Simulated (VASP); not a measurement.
A run of VASP 6.6.1 is set up as follows.

File INCAR:

```
SYSTEM = BaTiO3
PREC = Accurate ; ENCUT = 520
EDIFF = 1E-8 ; ISMEAR = -1
SIGMA = 0.05 ; LREAL = .FALSE.
LASPH = .TRUE. ; NELM = 120
ALGO = Normal ; ISIF = 2
LWAVE = .FALSE. ; LCHARG = .FALSE.
GGA = PE ; LEFG = .TRUE.
NBANDS = 28 ; GGA_COMPAT = .FALSE.
```

The input KPOINTS:

```
Automatic mesh
0
G
  9 9 9
  0 0 0
```

POSCAR

```
BaTiO3
1.0
    4.0073000000      0.0000000000      0.0000000000
    0.0000000000      4.0073000000      0.0000000000
    0.0000000000      0.0000000000      4.0073000000
Ba Ti O
1 1 3
Direct
    0.5000000000      0.5000000000      0.5000000000
    0.0000000000      0.0000000000      0.0000000000
    0.5000000000      0.0000000000      0.0000000000
    0.0000000000      0.5000000000      0.0000000000
    0.0000000000      0.0000000000      0.5000000000
```

Potentials or basis: VASP PAW PBE potentials, release 64 (Ba_sv, Ti_sv, O).

Command:

```console
$ cat potpaw_PBE.64/Ba_sv/POTCAR potpaw_PBE.64/Ti_sv/POTCAR potpaw_PBE.64/O/POTCAR > POTCAR
$ mpirun -np 1 vasp_std > vasp.out
```

What does it give for the pressure?

3.2 GPa.

Estimate the band gap on the k mesh.

1.77 eV (least direct gap 1.89 eV).

Electric field gradients, principal values (V/Å²):
| atom | least | middle | greatest (by size) |
| --- | --- | --- | --- |
| 1 Ba | 0.000 | 0.000 | 0.000 |
| 2 Ti | 0.000 | 0.000 | 0.000 |
| 3 O | -12.589 | -12.589 | 25.179 |
| 4 O | -12.589 | -12.589 | 25.179 |
| 5 O | -12.589 | -12.589 | 25.179 |

Caveat: the cell stands under pressure; without QUAD_EFG the Cq values of the log hold for a quadrupole moment of 1 mb, not for the nuclei; spin-orbit coupling is left out, which moves the levels of the heavy elements; an odd mesh through Γ misses points on the zone boundary, where band edges can lie.

Run time: the VASP run behind this (5 atoms in its input) needed 53 s of wall time on one MPI rank of Intel Xeon (Emerald Rapids). The host was shared with other jobs.
